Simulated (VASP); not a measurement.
# Ti3N5 in VASP: a series of runs, part 2 of 3

VASP 6.6.1. Earlier steps stand in the parts before.

## 3. Single point, PBE, collinear spin

The input, INCAR:

```
SYSTEM = Ti3N5
  PREC = Accurate
  ENCUT = 520
  EDIFF = 1E-6
  ISMEAR = 0
  SIGMA = 0.1
  LREAL = .FALSE.
  LASPH = .TRUE.
  NELM = 150
  ALGO = Normal
  ISIF = 2
  LWAVE = .FALSE.
  LCHARG = .FALSE.
  ISPIN = 2
  MAGMOM = 0 0 0 0 3 0 0 0
  LORBIT = 11
  LMAXMIX = 4
  LDIPOL = .TRUE.
  IDIPOL = 3
  DIPOL = 0.5 0.5 0.343
  GGA = PE
  NBANDS = 44
```

The input, KPOINTS:

```
regular mesh
0
G
  9 9 1
  0 0 0
```

The input, POSCAR:

```
Ti3N5
1.0
    3.0028555063      0.0000000000      0.0000000000
   -1.5014277532      2.6005491524      0.0000000000
    0.0000000000      0.0000000000     24.1233847547
N Ti
5 3
Direct
    0.3333333333      0.6666666667      0.1658142106
    0.0000000000      0.0000000000      0.2674509120
    0.6666666667      0.3333333333      0.3654788005
    0.3333333333      0.6666666667      0.4611038156
    1.2222222222     -0.2222222222      0.5170661116
    0.6666666667      0.3333333333      0.2166325614
    0.3333333333      0.6666666667      0.3190139885
    0.0000000000      0.0000000000      0.4290633808
```

Potentials or basis: VASP PAW PBE potentials, release 64 (N, Ti_sv).

Launch:

```
> cat potpaw_PBE.64/N/POTCAR potpaw_PBE.64/Ti_sv/POTCAR > POTCAR
> mpirun -np 1 vasp_std > vasp.out
```

OUTCAR:

```text
SYSTEM = Ti3N5
   PREC = Accurate
   ENCUT = 520
   EDIFF = 1E-6
   ISMEAR = 0
   LREAL = .FALSE.
   LASPH = .TRUE.
   NELM = 150
   ISIF = 2
   ISPIN = 2
   LORBIT = 11
   GGA = PE

 ion  position               nearest neighbor table
   1  0.333  0.667  0.166-   6 2.12   6 2.12   6 2.12
   2  0.000  0.000  0.267-   6 2.12   6 2.12   6 2.12   7 2.13   7 2.13   7 2.13
   3  0.667  0.333  0.365-   7 2.06   7 2.06   7 2.06   8 2.31   8 2.31   8 2.31
   4  0.333  0.667  0.461-   5 1.47   8 1.90   8 1.90   8 1.90
   5  0.222  0.778  0.517-   4 1.47
   6  0.667  0.333  0.217-   2 2.12   2 2.12   2 2.12   1 2.12   1 2.12   1 2.12
   7  0.333  0.667  0.319-   3 2.06   3 2.06   3 2.06   2 2.13   2 2.13   2 2.13
   8  0.000  0.000  0.429-   4 1.90   4 1.90   4 1.90   3 2.31   3 2.31   3 2.31

  LATTYP: Found a hexagonal cell.
 ALAT       =     3.0028555063
 C/A-ratio  =     8.0334816990

  Lattice vectors:

 A1 = (   3.0028555063,   0.0000000000,   0.0000000000)
 A2 = (  -1.5014277532,   2.6005491524,   0.0000000000)
 A3 = (   0.0000000000,   0.0000000000,  24.1233847547)

Analysis of symmetry for initial positions (statically):
=====================================================================
 Subroutine PRICEL returns:
 Original cell was already a primitive cell.

 Routine SETGRP: Setting up the symmetry group for a
 hexagonal supercell.

 Subroutine GETGRP returns: Found  2 space group operations
 (whereof  2 operations were pure point group operations)
 out of a pool of 24 trial point group operations.

The static configuration has the point symmetry C_1h.

Analysis of symmetry for dynamics (positions and initial velocities):
=====================================================================
 Subroutine PRICEL returns:
 Original cell was already a primitive cell.

 Routine SETGRP: Setting up the symmetry group for a
 hexagonal supercell.

 Subroutine GETGRP returns: Found  2 space group operations
 (whereof  2 operations were pure point group operations)
 out of a pool of 24 trial point group operations.

The dynamic configuration has the point symmetry C_1h.

Analysis of structural, dynamic, and magnetic symmetry:
=====================================================================
 Subroutine PRICEL returns:
 Original cell was already a primitive cell.

 Routine SETGRP: Setting up the symmetry group for a
 hexagonal supercell.

 Subroutine GETGRP returns: Found  2 space group operations
 (whereof  2 operations were pure point group operations)
 out of a pool of 24 trial point group operations.

The overall configuration has the point symmetry C_1h.

 Subroutine INISYM returns: Found  2 space group operations
 (whereof  2 operations are pure point group operations),
 and found     1 'primitive' translations

----------------------------------------------------------------------------------------

                                     Primitive cell

  volume of cell :     188.3813

  direct lattice vectors                    reciprocal lattice vectors
     3.002855506  0.000000000  0.000000000     0.333016357  0.192267083  0.000000000
    -1.501427753  2.600549152  0.000000000     0.000000000  0.384534166  0.000000000
     0.000000000  0.000000000 24.123384755     0.000000000  0.000000000  0.041453553

  length of vectors
     3.002855506  3.002855506 24.123384755     0.384534166  0.384534166  0.041453553

  position of ions in fractional coordinates (direct lattice)
[... 113 lines left out ...]
  Thomas-Fermi vector in A             =   2.260858
   LORBIT       =     11    0 simple, 1 ext, 2 COOP (PROOUT), +10 PAW based schemes
   GGA     = PE    functional components
   LHFCALC =     F    Hartree Fock is set to
   AEXX    =    0.0000 exact exchange contribution
   IVDW    =     0    specifies the selected vdW correction
   LEPSILON=     F    determine dielectric tensor
   LRPA    =     F    only Hartree local field effects (RPA)
 spin polarized calculation
 Gauss-broadening in eV      SIGMA  =   0.10
  energy-cutoff  :      520.00
  volume of cell :      188.38
 maximum number of plane-waves:      5137
   NGX = 11   NGY = 11   NGZ = 89

 dipolmoment           0.000000      0.000000      0.009935 electrons x Angstroem

 number of electron      61.0000012 magnetization       1.1020131

 dipolmoment           0.000000      0.000000     -0.035082 electrons x Angstroem

 Free energy of the ion-electron system (eV)
  ---------------------------------------------------
  ext. energy  EPLUGINS =         0.00000000
  ---------------------------------------------------
  free energy    TOTEN  =       -69.29849041 eV

  energy without entropy =      -69.28755083  energy(sigma->0) =      -69.29302062

 E-fermi :  -1.0365     XC(G=0):  -5.6345

 val. band max:       -1.0477528540   @ k =   0.0000   0.0000   0.0000
 cond. band min:      -1.0358241804   @ k =   0.1111  -0.0000   0.0000
 fundamental gap:      0.0119286736
 Fermi energy:        -1.0364596181

 spin component 1

 k-point     1 :       0.0000    0.0000    0.0000
  band No.  band energies     occupation
      1     -58.9929      1.00000
      2     -58.5389      1.00000
      3     -57.6878      1.00000
      4     -35.3448      1.00000
      5     -35.0405      1.00000
      6     -35.0353      1.00000
[... 1069 lines left out ...]
     41       2.5689      0.00000
     42       2.8557      0.00000

 [... further k-points ...]

 spin component 2

 k-point     1 :       0.0000    0.0000    0.0000
  band No.  band energies     occupation
      1     -58.9958      1.00000
      2     -58.5274      1.00000
      3     -57.6857      1.00000
      4     -35.3490      1.00000
      5     -35.0426      1.00000
      6     -35.0388      1.00000
[... 1069 lines left out ...]
     41       2.5953      0.00000
     42       2.9078      0.00000

 [... further k-points ...]

 [bands above 42 left out]

------------------------ aborting loop because EDIFF is reached ----------------------------------------

 vacuum level on the upper side and lower side of the slab       (xc-potential included)        -0.520         0.269

  FORCE on cell =-STRESS in cart. coord.  units (eV):
  Direction    XX          YY          ZZ          XY          YZ          ZX
  --------------------------------------------------------------------------------------
  -------------------------------------------------------------------------------------
  Total        4.7361895      5.1659423     -8.9532116      0.3721769     -0.6728669      1.1654405
  in kB       40.2811543     43.9361897    -76.1468051      3.1653535     -5.7227137      9.9120376
  external PRESSURE =       2.6901796 kB  Pullay stress =       0.0000000 kB

 VOLUME and BASIS-vectors are now :
 -----------------------------------------------------------------------------
  energy-cutoff  :      520.00
  volume of cell :      188.38
      direct lattice vectors                 reciprocal lattice vectors
     3.002855506  0.000000000  0.000000000     0.333016357  0.192267083  0.000000000
    -1.501427753  2.600549152  0.000000000     0.000000000  0.384534166  0.000000000
     0.000000000  0.000000000 24.123384755     0.000000000  0.000000000  0.041453553

 POSITION                                       TOTAL-FORCE (eV/Angst)
 -----------------------------------------------------------------------------------
     -0.00000      1.73370      4.00000         0.003149     -0.001818      4.394279
      0.00000      0.00000      6.45182         0.000262     -0.000151      1.305993
      1.50143      0.86685      8.81659        -0.069182      0.039942      1.138622
     -0.00000      1.73370     11.12338        -0.811469      0.468502      5.698449
     -0.50048      2.02265     12.47338         0.828891     -0.478561     -4.028354
      1.50143      0.86685      5.22591         0.000742     -0.000428     -5.733987
     -0.00000      1.73370      7.69570         0.018794     -0.010851     -0.241416
      0.00000      0.00000     10.35046         0.028813     -0.016635     -2.533584
 -----------------------------------------------------------------------------------
    total drift:                                0.000001     -0.000000     -0.000172

  FREE ENERGIE OF THE ION-ELECTRON SYSTEM (eV)
  ---------------------------------------------------
  free  energy   TOTEN  =       -69.2984904117 eV

  energy  without entropy=      -69.2875508296  energy(sigma->0) =      -69.29302062

 vacuum level on the upper side and lower side of the slab         6.023         6.834

 total charge

# of ion       s       p       d       tot
------------------------------------------
    1        1.310   2.200   0.000   3.511
    2        1.253   2.496   0.000   3.749
    3        1.249   2.476   0.000   3.725
    4        1.274   2.563   0.000   3.837
    5        1.354   2.076   0.000   3.430
    6        2.193   6.225   1.894  10.312
    7        2.197   6.252   1.914  10.363
    8        2.216   6.262   2.049  10.527
--------------------------------------------------
tot         13.046  30.550   5.857  49.453

 magnetization (x)

# of ion       s       p       d       tot
------------------------------------------
    1        0.000   0.000   0.000   0.000
    2       -0.000  -0.002   0.000  -0.003
    3        0.001   0.007   0.000   0.008
    4       -0.000   0.031   0.000   0.031
    5        0.020   0.726   0.000   0.746
    6        0.000  -0.000   0.002   0.002
    7        0.000  -0.000  -0.003  -0.003
    8        0.005   0.004   0.013   0.022
--------------------------------------------------
tot          0.026   0.766   0.012   0.804
```

Wall time 15 min (1 thread of Intel Xeon Platinum 8124M at 3.00GHz (Skylake/Cascade Lake), shared host); peak memory 0.58 GiB.

Results:

- Free energy: -69.2985 eV
- Largest force: 5.775 eV/Å
- Net moment: 1.10 μB per cell
- Site moments: N +0.00, -0.00, +0.01, +0.03, +0.75; Ti +0.00, -0.00, +0.02 μB
- Valence electrons inside the program's atomic spheres: N 3.51, 3.75, 3.73, 3.84, 3.43; Ti 10.31, 10.36, 10.53

Forces on the atoms (eV/Å):
```
N    0.003 -0.002  4.394
N    0.000  0.000  1.306
N   -0.069  0.040  1.139
N   -0.811  0.469  5.698
N    0.829 -0.479 -4.028
Ti   0.001  0.000 -5.734
Ti   0.019 -0.011 -0.241
Ti   0.029 -0.017 -2.534
```

Levels at points of the mesh, in eV from the Fermi level:
Spin up:
```tsv
k point	band 28	band 29	band 30	band 31	band 32	band 33	band 34	band 35
(0.00, 0.00, 0.00)	-0.81	-0.51	0.01	0.09	0.26	0.29	0.88	1.18
```
Spin down:
```tsv
k point	band 28	band 29	band 30	band 31	band 32	band 33
(0.00, 0.00, 0.00)	-0.08	-0.01	0.08	0.26	0.37	0.89
```

## 4. Single point, PBE, collinear spin

The input, INCAR:

```
SYSTEM = Ti3N5
PREC = Accurate
ENCUT = 520
EDIFF = 1E-6
ISMEAR = 0
SIGMA = 0.1
LREAL = .False.
LASPH = .True.
NELM = 150
ALGO = Normal
ISIF = 2
LWAVE = .False.
LCHARG = .False.
ISPIN = 2
MAGMOM = 0 0 0 0 3 0 0 0
LORBIT = 11
LMAXMIX = 4
LDIPOL = .True.
IDIPOL = 3
DIPOL = 0.5 0.5 0.343
GGA = PE
NBANDS = 44
```

The input, KPOINTS:

```
Automatic mesh
0
Gamma
  9 9 1
  0 0 0
```

POSCAR: that of step 3 with these lines changed.

```diff
@@ -12,3 +12,3 @@
     0.3333333333      0.6666666667      0.4611038156
-    1.2222222222     -0.2222222222      0.5170661116
+    1.1111111111     -0.1111111111      0.5170661116
     0.6666666667      0.3333333333      0.2166325614
```

Launch:

```
> cat potpaw_PBE.64/N/POTCAR potpaw_PBE.64/Ti_sv/POTCAR > POTCAR
> mpirun -np 1 vasp_std > vasp.out
```

Run time: 30 min. Hardware: 1 thread of Intel Xeon 8259CL, shared host; peak memory 0.58 GiB.

It converged, with:

```
Free energy                                           : -68.2657 eV
Largest force                                         : 5.735 eV/Å
Band gap on the k mesh                                : zero (filled and empty bands overlap)
Net moment                                            : 1.03 μB per cell
Site moments                                          : N -0.01, -0.00, +0.00, +0.01, +0.74; Ti +0.00, -0.01 (each value once) μB
Valence electrons inside the program's atomic spheres : N 3.51, 3.75, 3.73, 3.74, 3.33; Ti 10.31, 10.36, 10.55
```

Forces in eV/Å, atoms in the order of the input:
```
N    0.005 -0.003  4.389
N    0.008 -0.005  1.301
N   -0.117  0.067  0.657
N   -1.876  1.083  3.482
N    1.944 -1.122 -3.283
Ti  -0.003  0.002 -5.735
Ti  -0.015  0.009 -0.174
Ti   0.053 -0.030 -0.638
```

Levels at points of the mesh, in eV from the Fermi level:
Spin up:
| k point | band 29 | band 30 | band 31 | band 32 | band 33 | band 34 |
| --- | --- | --- | --- | --- | --- | --- |
| (0.00, 0.00, 0.00) | -0.53 | 0.04 | 0.07 | 0.30 | 0.36 | 0.87 |
Spin down:
```csv
k point,band 27,band 28,band 29,band 30,band 31,band 32,band 33,band 34
"(0.00, 0.00, 0.00)",-0.82,0.03,0.05,0.22,0.32,0.32,0.96,1.21
```

(Continued in part 3 of 3.)

The gap in the log of VASP goes by the Fermi energy; the results here count the filled bands.